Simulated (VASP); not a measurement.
The system is Rb2ZrH4.

```xyz
7
Lattice="5.1411 0.0000 0.0000 -2.5705 4.4523 0.0000 0.0000 0.0000 6.9671" Properties=species:S:1:pos:R:3 pbc="T T T"
Rb    0.0000    2.9682    2.2782
Rb    2.5705    1.4841    2.2782
Zr    0.0000    0.0000    5.9048
H     0.0000    2.9682    5.1340
H     2.5705    1.4841    5.1340
H     0.0000    0.0000    0.2686
H     0.0000    0.0000    2.3801
```

The cell was generated, and may not be a known phase.

| Item | Value |
| --- | --- |
| Program | VASP 6.6.1 |
| Task | relaxation of cell and atoms |
| Functional | PBE |
| Potentials or basis | VASP PAW PBE potentials, release 64 (Rb_sv, Zr_sv, H) |
| Cutoff | 500 eV |
| k mesh | 3 × 3 × 2 |
| Occupations | gaussian, width 0.15 eV |
| Spin | no spin polarisation |

At the start: pressure 3.5 GPa; volume 22.78 Å³/atom.

Question: How do energy, volume and symmetry change on relaxing?

Answer: Over 25 steps the energy falls by 647.8 meV/atom and the volume is 18.06 Å³/atom (-20.7 %); space group P6mm (No. 183, to 0.1 Å) before and after.

The path:
```
step  energy change (eV)  largest force (eV/Å)  pressure (GPa)  volume (Å³)
   1              0.0000               14.6294            3.47       159.47
   2             -1.7571                1.3023           -4.57       170.30
   3             -1.8543                1.3019           -4.64       169.61
   4             -1.9673                1.2959           -4.69       168.88
   5             -2.7312                1.1657           -3.98       164.28
   6             -2.6362                2.6741           -2.17       161.90
   7             -2.7811                1.1348           -3.63       163.59
   8             -2.7884                1.1112           -3.34       163.16
   9             -2.7888                1.1154           -3.39       163.24
  10             -3.0793                1.2077           -2.74       153.51
  11             -3.6056                1.4897            1.58       126.65
  12             -3.6067                1.5322            3.82       119.63
  13             -3.7827                1.4463            4.36       117.02
  14             -3.7085                2.7690            8.47       109.32
  15             -3.8800                1.2111            5.22       114.51
  16             -3.9017                0.9778            6.35       112.17
  17             -4.1864                1.1988            3.79       117.71
  18             -4.3226                2.1234            0.77       128.60
  19             -4.3339                1.8907            1.23       126.29
  20             -4.4727                0.4162           -0.26       129.81
  21             -4.4810                0.2871           -0.63       130.96
  22             -4.4958                0.2441           -0.43       129.93
  23             -4.5218                0.2278            0.28       126.88
  24             -4.5239                0.2512            0.60       125.67
  25             -4.5347                0.0642            0.30       126.39
```

Final structure:
```xyz
7
Lattice="4.8133 0.0000 0.0000 -2.4066 4.1684 0.0000 0.0000 0.0000 6.2996" Properties=species:S:1:pos:R:3 pbc="T T T"
Rb    0.0000    2.7789    1.7197
Rb    2.4066    1.3895    1.7197
Zr    0.0000    0.0000    4.8220
H     0.0000    2.7789    4.7609
H     2.4066    1.3895    4.7609
H     0.0000    0.0000    0.5355
H     0.0000    0.0000    2.8195
```

Caveat: the k points lie up to 0.50 Å⁻¹ apart in the final cell; the volume moved by over 15 % at a fixed basis, so the end points are rough; the relaxation stopped at a loose force limit of 0.08 eV/Å, so its end isn't a converged minimum.

Cost: the PBE cell relaxation behind this (7 atoms in its input) needed 10 min on one MPI rank of Intel Xeon 8481C. Launch command: `mpirun -np 1 vasp_std > vasp.out`. The host was shared with other jobs, which can slow a run.
